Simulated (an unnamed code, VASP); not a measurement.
NbGaSe3 in VASP and in the unnamed code

File INCAR:

```
SYSTEM = NbGaSe3
PREC = Accurate
ENCUT = 600
EDIFF = 1E-6
ISMEAR = 0
SIGMA = 0.1
LREAL = .False.
LASPH = .True.
NELM = 100
ALGO = Normal
ISIF = 3
LWAVE = .False.
LCHARG = .False.
GGA = PE
IBRION = 2
NSW = 90
EDIFFG = -0.04
```

File KPOINTS:

```
regular mesh
0
Gamma
  4 4 4
  0 0 0
```

File POSCAR:

```
NbGaSe3
1.0
    4.6533150400      0.0000000000      0.0000000000
    0.0000000000      4.6533150400      0.0000000000
    0.0000000000      0.0000000000      4.6533150400
Nb Ga Se
1 1 3
Direct
    0.5000000000      0.5000000000      0.5000000000
    0.0000000000      0.0000000000      0.0000000000
    0.5000000000      0.5000000000      0.0000000000
    0.0000000000      0.5000000000      0.5000000000
    0.5000000000      0.0000000000      0.5000000000
```

Input for the unnamed code:

```yaml
crystal:
  lattice:
    - [4.65331504, 0.0, 0.0]
    - [0.0, 4.65331504, 0.0]
    - [0.0, 0.0, 4.65331504]
  atoms:
    - { symbol: Nb, position: [0.5, 0.5, 0.5] }
    - { symbol: Ga, position: [0.0, 0.0, 0.0] }
    - { symbol: Se, position: [0.5, 0.5, 0.0] }
    - { symbol: Se, position: [0.0, 0.5, 0.5] }
    - { symbol: Se, position: [0.5, 0.0, 0.5] }
basis:
  ecutwfc: 420
kpoints:
  mp_grid: { grid: [4, 4, 4] }
hamiltonian:
  xc: pbe
scf:
  occupations: { method: gaussian, width: 0.1 }
  lower_state_search: "off"
output:
  forces: true
  stress: true
  eigenvalues: true
relax:
  adjacent_minimum: "off"
  f_tol: 0.04
  max_steps: 70
  cell: { stress_tol: 0.4 }
```

Change from the starting cell: species swapped into the ZnAgF3 type (Pm-3m, No. 221).

Alike in both runs: task relaxation of cell and atoms; functional PBE; k mesh 4 × 4 × 4; occupations gaussian, width 0.1 eV; no spin polarisation.

```csv
,VASP,unnamed code
version,VASP 6.6.1,unnamed code
potentials or method,"VASP PAW PBE potentials, release 64 (Nb_sv, Ga_d, Se), cutoff 600 eV","scalar-relativistic, plane waves, PAW"
valence electrons in the cell,44,74
```

```csv
,VASP,unnamed code,unnamed code less VASP
"gap on the k mesh at the Fermi level, each at its own relaxed structure (eV)",none,none,-
relaxed volume (Å³/atom),26.08,26.03,-0.057
relaxed length of the cell vector where the two differ most in proportion (Å),5.071,5.068,-0.0037
```

A gap of «none» marks a metal or a gap that the smearing closes. VASP's potentials hold 44 valence electrons a cell and the unnamed code's 74, so a difference there can come from the potentials and not from the codes.

Noted on VASP's run: the volume moved by over 15 %.

How long it took:

- unnamed code: 12 s of wall time on 1 thread of an Intel Xeon 6975P-C (Granite Rapids), started by `dft run input.yaml --threads 1 --pin off --max-ram 2560MiB --backend cpu --events-out ev --progress --plain --runs-dir out`.

Each time is that of a single run on a shared host, so it is rough. The unnamed code's time covers its whole relaxation, of 6 steps. The unnamed code was a development build.
